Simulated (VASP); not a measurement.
A run of VASP 6.6.1 is set up as follows.

INCAR

```
PREC = Accurate
ENCUT = 400
EDIFF = 1E-6
ISMEAR = 1
SIGMA = 0.1
LREAL = False
LASPH = True
NELM = 120
ALGO = Normal
ISIF = 2
LWAVE = False
LCHARG = True
LDIPOL = True
IDIPOL = 3
DIPOL = 0.5 0.5 0.437
GGA = RE
IVDW = 12
LELF = True
LVHAR = True
LVACPOTAV = True
NBANDS = 25
GGA_COMPAT = False
NELMDL = -8
```

Contents of KPOINTS:

```
regular mesh
0
Gamma
  12 12 1
```

Contents of POSCAR:

```
Zr
1.0
    3.0962193840      0.0000000000      0.0000000000
   -1.5481096920      2.6814046422      0.0000000000
    0.0000000000      0.0000000000     21.9768068535
Zr
3
Direct
    0.3333333333      0.6666666667      0.3185176103
    0.6666666667      0.3333333333      0.4330177931
    0.3333333333      0.6666666667      0.5591129529
```

Potentials or basis: VASP PAW PBE potentials, release 64 (Zr_sv).

Launch:

```bash
$ cat potpaw_PBE.64/Zr_sv/POTCAR > POTCAR
$ mpirun -np 1 vasp_std > vasp.out
```

(1) What does it give for the band gap on the k mesh?

(2) Estimate the largest force.

Answers

(1) zero (bands 18 and 19 overlap by 0.55 eV).

(2) 0.624 eV/Å.

Caveat: the PAW data sets were made with another functional, which shifts forces and pressure a little.

Timing: the revPBE+D3(BJ) single point behind this (3 atoms in its input) took 74 s of wall time on one MPI rank of Intel Xeon (Emerald Rapids). The host was shared with other jobs.
